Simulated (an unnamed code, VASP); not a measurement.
## La2O3: VASP beside the unnamed code

```
CELL_PARAMETERS angstrom
3.90051 0.00000 0.00000
-1.95026 3.37794 0.00000
0.00000 0.00000 6.12632
ATOMIC_POSITIONS crystal
La 0.33333 0.66667 0.24739
La 0.66667 0.33333 0.75261
O 0.00000 0.00000 0.00000
O 0.33333 0.66667 0.64528
O 0.66667 0.33333 0.35472
```

Alike in both runs: task single point; functional PBE; k mesh 6 × 6 × 4; no spin polarisation.

```csv
,VASP,unnamed code
version,VASP 6.6.1,unnamed code
potentials or method,"VASP PAW PBE potentials, release 64 (La, O)","plane waves, PAW"
plane-wave cutoff (eV),520,420
occupations,"gaussian, width 0.01 eV",fixed
valence electrons in the cell,40,40
```

The unnamed code gave:

| Item | Value |
| --- | --- |
| gap on the k mesh at the Fermi level (eV) | 3.87 |
| pressure (GPa) | 4.2 |
| traceless stress, the component that is largest in VASP (GPa) | -0.70 |
| rms of the force components (eV/Å) | 0.086 |

Q: What did VASP give for the same quantities?

A: gap on the k mesh at the Fermi level (eV): 3.88; pressure (GPa): 3.9; traceless stress, the component that is largest in VASP (GPa): -0.66; rms of the force components (eV/Å): 0.081.

Atom by atom the forces differ by 0.005 eV/Å (rms over components).

Neither program's run includes spin-orbit coupling.

Time and hardware:

|  | VASP | unnamed code |
| --- | --- | --- |
| wall time | not given | 1.5 s |
| run on | 1 core | 2 threads |
| processor | Intel Xeon Platinum 8488C (Sapphire Rapids) | Arm Neoverse V2 |
| launch command | `mpirun -np 1 vasp_std > vasp.out` | `dft run input.yaml --threads 2 --pin off --max-ram 3686MiB --backend cpu --events-out ev --progress --plain --runs-dir out` |

Each time is that of a single run on a host shared with other jobs, which can slow it. A run may also have computed things that aren't shown. The unnamed code was a development build. These times show the scale of the cost.
